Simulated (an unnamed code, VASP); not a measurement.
**Two plane-wave programs on Zr2Si4GePd**

```
CELL_PARAMETERS angstrom
4.02478 0.00000 0.00000
0.00000 3.60618 0.00000
0.00000 0.00000 19.21314
ATOMIC_POSITIONS crystal
Zr 0.75000 0.00000 0.92475
Zr 0.25000 0.00000 0.07525
Zr 0.75000 0.50000 0.42083
Zr 0.25000 0.50000 0.57917
Si 0.75000 0.00000 0.27804
Si 0.25000 0.50000 0.25911
Si 0.75000 0.50000 0.03542
Si 0.25000 0.00000 0.46860
Si 0.25000 0.00000 0.72196
Si 0.75000 0.50000 0.74089
Si 0.25000 0.50000 0.96458
Si 0.75000 0.00000 0.53140
Ge 0.75000 0.50000 0.16733
Ge 0.25000 0.50000 0.83267
Pd 0.25000 0.00000 0.34673
Pd 0.75000 0.00000 0.65327
```

Alike in both runs: functional PBE; k mesh 4 × 4 × 1; occupations gaussian, width 0.2 eV; no spin polarisation.

The unnamed code relaxed the structure, and its values are those at the end. VASP's run is a single point on that final structure, the one shown.

```csv
,VASP,unnamed code
version,VASP 6.6.1,unnamed code
potentials or method,"VASP PAW PBE potentials, release 64 (Zr_sv, Si, Ge_d, Pd)","scalar-relativistic, plane waves, PAW"
plane-wave cutoff (eV),500,420
valence electrons in the cell,128,144
```

|  | VASP | unnamed code | unnamed code less VASP |
| --- | --- | --- | --- |
| gap on the k mesh at the Fermi level (eV) | none | none | - |
| pressure (GPa) | 0.3 | 0.3 | -0.02 |
| rms of the force components (eV/Å) | 0.015 | 0.016 | +0.0003 |

A gap of «none» marks a metal or a gap that the smearing closes. VASP's potentials hold 128 valence electrons a cell and the unnamed code's 144, so a difference there can come from the potentials and not from the codes.

The k mesh is coarse, so the values compare programs but aren't converged.

Cost of the runs:

- unnamed code: 173 s of wall time on 1 thread of an Intel Xeon Platinum 8488C (Sapphire Rapids), started by `dft run input.yaml --threads 1 --pin off --max-ram 2560MiB --backend cpu --events-out ev --progress --plain --runs-dir out`.

Each run was timed once on a shared host, so it is rough. The unnamed code's time covers its whole relaxation, of 14 steps. The unnamed code was a development build. These times show the scale of the cost.
